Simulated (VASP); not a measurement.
Sc2Al: single point with PBEsol

Crystal: Sc2Al.

```
CELL_PARAMETERS angstrom
4.89760 -0.03661 -0.05070
-2.48050 4.26137 0.01544
-0.06385 -0.01441 6.17475
ATOMIC_POSITIONS crystal
Sc 0.00114 0.97790 0.99941
Sc 0.02001 0.00552 0.49207
Sc 0.32847 0.67889 0.75677
Sc 0.66019 0.32984 0.26154
Al 0.32621 0.65744 0.24439
Al 0.66273 0.30650 0.73471
```

```json
{
  "Program": "VASP 6.6.1",
  "Task": "single point",
  "Functional": "PBEsol",
  "Potentials or basis": "VASP PAW PBE potentials, release 64 (Sc_sv, Al)",
  "Cutoff": "520 eV",
  "k mesh": "2 × 2 × 1",
  "Occupations": "gaussian, width 0.1 eV",
  "Spin": "no spin polarisation",
  "Dipole correction": "no",
  "Further INCAR settings": "ALGO = Normal; EDIFF = 1e-06; NBANDS = 34"
}
```

```yaml
Pressure: -0.3 GPa
Largest_force: 1.116 eV/Å
```

Forces in eV/Å, atoms in the order of the input:
```
Sc  -0.268  0.504 -0.259
Sc  -0.456 -0.381  0.191
Sc   0.550 -0.964 -0.116
Sc   0.239 -0.077 -0.261
Al   0.128  0.116  0.113
Al  -0.193  0.803  0.331
```

Stress tensor (GPa, compression positive):
```
-1.66  1.19  0.86
 1.19 -0.85  0.15
 0.86  0.15  1.47
```

Levels at points of the mesh, in eV from the Fermi level:
```
           k point  band 21  band 22  band 23  band 24  band 25  band 26  band 27  band 28  band 29  band 30
(0.00, 0.00, 0.00)    -1.25    -0.31    -0.22    -0.12    -0.03     0.01     0.41     0.44     2.03     2.13
(0.50, 0.00, 0.00)    -0.88    -0.68    -0.51    -0.42    -0.16     0.50     0.77     1.27     1.40     1.53
(0.00, 0.50, 0.00)    -0.86    -0.65    -0.59    -0.35    -0.18     0.50     0.86     1.27     1.42     1.51
(0.50, 0.50, 0.00)    -0.93    -0.65    -0.50    -0.32    -0.09     0.52     0.71     1.28     1.41     1.54
```

Wall time 39 s on 1 thread of Intel(R) Xeon(R) Platinum 8259CL CPU @ 2.50GHz (Skylake/Cascade Lake) (shared host), peak memory 0.23 GiB.

Caveat: the k points lie up to 1.02 Å⁻¹ apart, too coarse for converged energies, forces and pressures; the PAW data sets were made with another functional, which shifts forces and pressure a little.
